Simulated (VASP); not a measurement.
Here is a VASP 6.6.1 calculation.

INCAR

```
  ALGO = Normal
  EDIFF = 1E-6
  ENCUT = 500
  GGA = PE
  GGA_COMPAT = False
  ISIF = 2
  ISMEAR = 1
  LASPH = True
  LCHARG = True
  LELF = True
  LREAL = False
  LVHAR = True
  LWAVE = False
  NBANDS = 15
  NELM = 120
  PREC = Accurate
  SIGMA = 0.05
```

KPOINTS

```
k-points
0
Gamma
  15 15 15
```

File POSCAR:

```
TiSi
1.0
    0.0000000000      2.5380646279      2.5380646279
    2.5380646279      0.0000000000      2.5380646279
    2.5380646279      2.5380646279      0.0000000000
Ti Si
1 1
Direct
    0.0000000000      0.0000000000      0.0000000000
    0.5000000000      0.5000000000      0.5000000000
```

Potentials or basis: VASP PAW PBE potentials, release 64 (Ti_sv, Si).

Launch:

```console
$ cat potpaw_PBE.64/Ti_sv/POTCAR potpaw_PBE.64/Si/POTCAR > POTCAR
$ mpirun -np 1 vasp_std > vasp.out
```

Q: Estimate the pressure.

A: 1.3 GPa.

Q: What does it give for the band gap on the k mesh?

A: Zero (bands 8 and 9 overlap by 0.50 eV).

Time and hardware: the PBE single point behind this (2 atoms in its input) took 56 s of wall time on one MPI rank of Intel Xeon 8481C. The host was shared, so the time is rough.
